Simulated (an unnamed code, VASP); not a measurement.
## Two plane-wave programs on Al4Ni3Pd

The input INCAR:

```
PREC     = Accurate       # precision mode
ENCUT    = 520            # plane-wave cutoff, eV
EDIFF    = 1E-6           # SCF threshold, eV
ISMEAR   = 0              # smearing method
SIGMA    = 0.1            # smearing width, eV
LREAL    = F              # projectors in reciprocal space
LASPH    = T              # aspherical terms in the spheres
NELM     = 60             # most SCF steps
ALGO     = Fast           # electronic algorithm
ISIF     = 2              # what is computed and relaxed
LWAVE    = F              # write WAVECAR
LCHARG   = F              # write CHGCAR
GGA      = PE             # functional
NBANDS   = 36             # bands
```

The input KPOINTS:

```
Automatic mesh
0
Gamma
  4 4 4
```

File POSCAR:

```
Al4Ni3Pd
1.0
   -2.9468547000      2.9468547000      2.9468547000
    2.9468547000     -2.9468547000      2.9468547000
    2.9468547000      2.9468547000     -2.9468547000
Al Ni Pd
4 3 1
Direct
    0.5000000000      0.0000000000      0.0000000000
    0.0000000000      0.0000000000      0.5000000000
    0.5000000000      0.5000000000      0.5000000000
    0.0000000000      0.5000000000      0.0000000000
    0.0000000000      0.5000000000      0.5000000000
    0.5000000000      0.5000000000      0.0000000000
    0.5000000000      0.0000000000      0.5000000000
    0.0000000000      0.0000000000      0.0000000000
```

Input for the unnamed code:

```yaml
crystal:
  lattice:
    - [-2.9468547, 2.9468547, 2.9468547]
    - [2.9468547, -2.9468547, 2.9468547]
    - [2.9468547, 2.9468547, -2.9468547]
  atoms:
    - { symbol: Al, position: [0.5, 0.0, 0.0] }
    - { symbol: Al, position: [0.0, 0.0, 0.5] }
    - { symbol: Al, position: [0.5, 0.5, 0.5] }
    - { symbol: Al, position: [0.0, 0.5, 0.0] }
    - { symbol: Ni, position: [0.0, 0.5, 0.5] }
    - { symbol: Ni, position: [0.5, 0.5, 0.0] }
    - { symbol: Ni, position: [0.5, 0.0, 0.5] }
    - { symbol: Pd, position: [0.0, 0.0, 0.0] }
basis:
  ecutwfc: 420
kpoints:
  mp_grid: { grid: [4, 4, 4] }
hamiltonian:
  xc: pbe
scf:
  occupations: { method: gaussian, width: 0.1 }
  lower_state_search: "off"
output:
  forces: true
  stress: true
  eigenvalues: true
```

Alike in both runs: task single point; functional PBE; k mesh 4 × 4 × 4; occupations gaussian, width 0.1 eV; no spin polarisation.

|  | VASP | unnamed code |
| --- | --- | --- |
| version | VASP 6.6.1 | unnamed code |
| potentials or method | VASP PAW PBE potentials, release 64 (Al, Ni, Pd) | scalar-relativistic, plane waves, PAW |
| plane-wave cutoff (eV) | 520 | 420 |
| valence electrons in the cell | 52 | 84 |

|  | VASP | unnamed code | unnamed code less VASP |
| --- | --- | --- | --- |
| gap on the k mesh at the Fermi level (eV) | none | none | - |
| pressure (GPa) | 0.3 | 0.4 | +0.04 |

A gap of «none» marks a metal or a gap that the smearing closes. VASP's potentials hold 52 valence electrons a cell and the unnamed code's 84, so a difference there can come from the potentials and not from the codes.

The k mesh is coarse, so the values compare programs but aren't converged.

Run times:

|  | unnamed code | VASP |
| --- | --- | --- |
| wall time | 1.5 s | not given |
| run on | 4 threads | 1 core |
| processor | Arm Neoverse V1 | Intel Xeon Platinum 8259CL (Skylake/Cascade Lake) |
| launch command | `dft run input.yaml --threads 4 --pin off --max-ram 8192MiB --backend cpu --events-out ev --progress --plain --runs-dir out` | `mpirun -np 1 vasp_std > vasp.out` |

Each time is that of a single run on a host shared with other jobs, which can slow it. A time includes anything else that the run computed. The unnamed code was a development build. These times show the scale of the cost.
